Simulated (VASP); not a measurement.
A run of VASP 6.6.1:

INCAR

```
SYSTEM = As
PREC     = Accurate       ! precision mode
ENCUT    = 520            ! plane-wave cutoff, eV
EDIFF    = 1E-7           ! SCF threshold, eV
ISMEAR   = -1             ! smearing method
SIGMA    = 0.02           ! smearing width, eV
LREAL    = .FALSE.        ! projectors in reciprocal space
LASPH    = .TRUE.         ! aspherical terms in the spheres
NELM     = 100            ! most SCF steps
ALGO     = Normal         ! electronic algorithm
ISIF     = 2              ! what is computed and relaxed
LWAVE    = .FALSE.        ! write WAVECAR
LCHARG   = .FALSE.        ! write CHGCAR
LDIPOL   = .TRUE.       
IDIPOL   = 3            
DIPOL    = 0.5 0.5 0.336
GGA      = PE             ! functional
NBANDS   = 18             ! bands
```

File KPOINTS:

```
Automatic mesh
0
G
  6 8 1
  0 0 0
```

POSCAR

```
As
1.0
    4.8073442379      0.0000000000      0.0000000000
    0.0000000000      3.6338990649      0.0000000000
    0.0000000000      0.0000000000     28.2703730404
As
4
Direct
    0.0760355964      0.0000000000      0.3777315128
    0.4239644036      0.5000000000      0.3777315128
    0.5760355964      0.5000000000      0.2943501740
    0.9239644036      0.0000000000      0.2943501740
```

Potentials or basis: VASP PAW PBE potentials, release 64 (As).

Launch:

```console
$ cat potpaw_PBE.64/As/POTCAR > POTCAR
$ mpirun -np 1 vasp_std > vasp.out
```

Hardware: 1 thread of Intel(R) Xeon(R) Platinum 8259CL CPU @ 2.50GHz (Skylake/Cascade Lake), on a shared host.

Problem. How long does it take, and how much memory?

Solution. Wall time 5.7 min on 1 thread of Intel(R) Xeon(R) Platinum 8259CL CPU @ 2.50GHz (Skylake/Cascade Lake), on a shared host, peak memory 0.54 GiB. Counts: scf iterations 22, k points 20.
